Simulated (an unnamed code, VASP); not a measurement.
Al3Ni: VASP beside the unnamed code

Contents of INCAR:

```
PREC     = Accurate       # precision mode
ENCUT    = 520            # plane-wave cutoff, eV
EDIFF    = 1E-6           # SCF threshold, eV
ISMEAR   = 0              # smearing method
SIGMA    = 0.1            # smearing width, eV
LREAL    = Auto         
LASPH    = T              # aspherical terms in the spheres
NELM     = 80             # most SCF steps
ALGO     = Fast           # electronic algorithm
ISIF     = 2              # what is computed and relaxed
LWAVE    = F              # write WAVECAR
LCHARG   = F              # write CHGCAR
GGA      = PS             # functional
NBANDS   = 52             # bands
```

Contents of KPOINTS:

```
Automatic mesh
0
Gamma
  6 6 8
```

Contents of POSCAR:

```
Al3Ni
1.0
    6.5589051800      0.0000000000      0.0000000000
    0.0000000000      7.3043382700      0.0000000000
    0.0000000000      0.0000000000      4.7705713600
Al Ni
12 4
Direct
    0.0103841300      0.2500000000      0.9157124800
    0.1713207600      0.4438987300      0.3638037400
    0.1713207600      0.0561012700      0.3638037400
    0.3286792400      0.5561012700      0.8638037400
    0.6713207600      0.4438987300      0.1361962600
    0.8286792400      0.9438987300      0.6361962600
    0.6713207600      0.0561012700      0.1361962600
    0.8286792400      0.5561012700      0.6361962600
    0.3286792400      0.9438987300      0.8638037400
    0.5103841300      0.2500000000      0.5842875200
    0.9896158700      0.7500000000      0.0842875200
    0.4896158700      0.7500000000      0.4157124800
    0.8710788400      0.2500000000      0.4442840400
    0.3710788400      0.2500000000      0.0557159600
    0.1289211600      0.7500000000      0.5557159600
    0.6289211600      0.7500000000      0.9442840400
```

Input for the unnamed code:

```yaml
crystal:
  lattice:
    - [6.55890518, 0.0, 0.0]
    - [0.0, 7.30433827, 0.0]
    - [0.0, 0.0, 4.77057136]
  atoms:
    - { symbol: Al, position: [0.01038413, 0.25, 0.91571248] }
    - { symbol: Al, position: [0.17132076, 0.44389873, 0.36380374] }
    - { symbol: Al, position: [0.17132076, 0.05610127, 0.36380374] }
    - { symbol: Al, position: [0.32867924, 0.55610127, 0.86380374] }
    - { symbol: Al, position: [0.67132076, 0.44389873, 0.13619626] }
    - { symbol: Al, position: [0.82867924, 0.94389873, 0.63619626] }
    - { symbol: Al, position: [0.67132076, 0.05610127, 0.13619626] }
    - { symbol: Al, position: [0.82867924, 0.55610127, 0.63619626] }
    - { symbol: Al, position: [0.32867924, 0.94389873, 0.86380374] }
    - { symbol: Al, position: [0.51038413, 0.25, 0.58428752] }
    - { symbol: Al, position: [0.98961587, 0.75, 0.08428752] }
    - { symbol: Al, position: [0.48961587, 0.75, 0.41571248] }
    - { symbol: Ni, position: [0.87107884, 0.25, 0.44428404] }
    - { symbol: Ni, position: [0.37107884, 0.25, 0.05571596] }
    - { symbol: Ni, position: [0.12892116, 0.75, 0.55571596] }
    - { symbol: Ni, position: [0.62892116, 0.75, 0.94428404] }
basis:
  ecutwfc: 420
kpoints:
  mp_grid: { grid: [6, 6, 8] }
hamiltonian:
  xc: pbesol
scf:
  occupations: { method: gaussian, width: 0.1 }
output:
  forces: true
  stress: true
  eigenvalues: true
  populations: true
  write_density: true
  write_potential: true
  elf: true
  volumetric_format: npy
```

Alike in both runs: task single point; functional PBEsol; k mesh 6 × 6 × 8; occupations gaussian, width 0.1 eV; no spin polarisation.

|  | VASP | unnamed code |
| --- | --- | --- |
| version | VASP 6.6.1 | unnamed code |
| potentials or method | VASP PAW PBE potentials, release 64 (Al, Ni) | scalar-relativistic, plane waves, PAW |
| plane-wave cutoff (eV) | 520 | 420 |
| valence electrons in the cell | 76 | 108 |

```csv
,VASP,unnamed code,unnamed code less VASP
gap on the k mesh at the Fermi level (eV),none,none,-
pressure (GPa),0.7,0.6,-0.06
"traceless stress, the component that is largest in VASP (GPa)",0.29,0.36,+0.070
rms of the force components (eV/Å),0.023,0.021,-0.0024
```

VASP's potentials were made for PBE, not for PBEsol. Atom by atom the forces differ by 0.004 eV/Å (rms over components). A gap of «none» marks a metal or a gap that the smearing closes. VASP's potentials hold 76 valence electrons a cell and the unnamed code's 108, so a difference there can come from the potentials and not from the codes.

How long it took:

- unnamed code: 43 s of wall time on 4 threads of an AMD EPYC 7R43 (Zen 3), started by `dft run input.yaml --threads 4 --pin off --max-ram 10240MiB --backend cpu --events-out ev --progress --plain --runs-dir out`.

Each time is that of a single run on a shared host, so it is rough. A run may also have computed things that aren't shown. The unnamed code was a development build.
